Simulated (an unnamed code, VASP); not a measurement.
# One calculation of B2O, two programs

```
B O
1.0
    -1.15729    1.15729    3.62662
     1.15729   -1.15729    3.62662
     1.15729    1.15729   -3.62662
B O
2 1
Direct
  0.31697 0.31697 0.00000
  0.68303 0.68303 0.00000
  0.00000 0.00000 0.00000
```

Alike in both runs: functional PBE; k mesh 28 × 28 × 28; occupations gaussian, width 0.1 eV; no spin polarisation.

The unnamed code relaxed the structure, and its values are those at the end. VASP's run is a single point on that final structure, the one shown.

|  | VASP | unnamed code |
| --- | --- | --- |
| version | VASP 6.6.1 | unnamed code |
| potentials or method | VASP PAW PBE potentials, release 64 (B, O) | scalar-relativistic, plane waves, PAW |
| plane-wave cutoff (eV) | 520 | 420 |
| valence electrons in the cell | 12 | 12 |

The unnamed code gave:

```
gap on the k mesh at the Fermi level (eV) : none
pressure (GPa)                            : 0.0
```

Question: What did VASP give for the same quantities?

Answer: gap on the k mesh at the Fermi level (eV): none; pressure (GPa): -0.1.

A gap of «none» marks a metal or a gap that the smearing closes. The functional is the same, so the differences come from potentials, cutoffs and numerics.

How long it took:

- unnamed code: 68 s of wall time on 1 thread of an Intel Xeon 6975P-C (Granite Rapids), started by `dft run input.yaml --threads 1 --pin off --max-ram 2560MiB --backend cpu --events-out ev --progress --plain --runs-dir out`.

Each run was timed once on a shared host, so it is rough. The unnamed code's time covers its whole relaxation, of 6 steps. The unnamed code was a development build. These times show the scale of the cost.
